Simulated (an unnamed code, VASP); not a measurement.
Given: the input of a run of the unnamed code on ScAl3.

Contents of input.yaml:

```yaml
crystal:
  lattice:
    - [4.08780657, 0.0, 0.0]
    - [0.0, 4.08780657, 0.0]
    - [0.0, 0.0, 4.08780657]
  atoms:
    - { symbol: Sc, position: [0.0, 0.0, 0.0] }
    - { symbol: Al, position: [0.5, 0.5, 0.0] }
    - { symbol: Al, position: [0.0, 0.5, 0.5] }
    - { symbol: Al, position: [0.5, 0.0, 0.5] }
hamiltonian:
  xc: rpbe
  pseudopotentials: { kind: paw }
  dispersion: d3bj
kpoints:
  mp_grid: { grid: [7, 7, 7] }
scf:
  occupations: { method: fermi_dirac, width: 0.05 }
output:
  forces: true
  stress: true
relax:
  f_tol: 0.01
  max_steps: 40
  cell: { stress_tol: 0.05 }
```

Potentials or basis: unnamed-code PAW.

Command:

```sh
$ dft run input.yaml --threads 2 --pin off --max-ram 5632MiB --backend cpu --events-out ev --progress --plain --runs-dir out
```

Set up the same calculation for VASP 6.6.1. Potentials there: VASP PAW PBE potentials, release 64 (Sc_sv, Al).

As run (the cutoff follows the program's own potentials):

Contents of INCAR:

```
PREC = Accurate ; ENCUT = 600
EDIFF = 1E-6 ; ISMEAR = -1
SIGMA = 0.05 ; LREAL = False
LASPH = True ; NELM = 60
ALGO = Normal ; ISIF = 3
LWAVE = False ; LCHARG = False
GGA = RP ; IVDW = 12
IBRION = 2 ; NSW = 60
EDIFFG = -0.01
```

File KPOINTS:

```
Automatic mesh
0
Gamma
  7 7 7
```

POSCAR

```
ScAl3
1.0
    4.0878065700      0.0000000000      0.0000000000
    0.0000000000      4.0878065700      0.0000000000
    0.0000000000      0.0000000000      4.0878065700
Sc Al
1 3
Direct
    0.0000000000      0.0000000000      0.0000000000
    0.5000000000      0.5000000000      0.0000000000
    0.0000000000      0.5000000000      0.5000000000
    0.5000000000      0.0000000000      0.5000000000
```

Potentials or basis: VASP PAW PBE potentials, release 64 (Sc_sv, Al).

Command:

```console
$ cat potpaw_PBE.64/Sc_sv/POTCAR potpaw_PBE.64/Al/POTCAR > POTCAR
$ mpirun -np 1 vasp_std > vasp.out
```

Both were run:

|  | VASP | unnamed code | unnamed code less VASP |
| --- | --- | --- | --- |
| relaxed volume (Å³/atom) | 14.04 | 14.04 | 0.000 |
| relaxed cell length with the largest relative difference (Å) | 3.829 | 3.829 | 0.0000 |

VASP's potentials were made for PBE, not for RPBE.

Noted on VASP's run: the volume moved by over 15 %. Noted on the unnamed code's run: the volume moved by over 15 %; the plane-wave basis is chosen anew once the cell has moved, so the energies of steps on either side of that aren't comparable.

Run times:

- unnamed code: 3.8 s of wall time on 2 threads of an Intel Xeon Platinum 8488C (Sapphire Rapids), started by `dft run input.yaml --threads 2 --pin off --max-ram 5632MiB --backend cpu --events-out ev --progress --plain --runs-dir out`.

Each time is that of a single run on a host shared with other jobs, which can slow it. The unnamed code's time covers its whole relaxation, of 8 steps. The unnamed code was a development build.
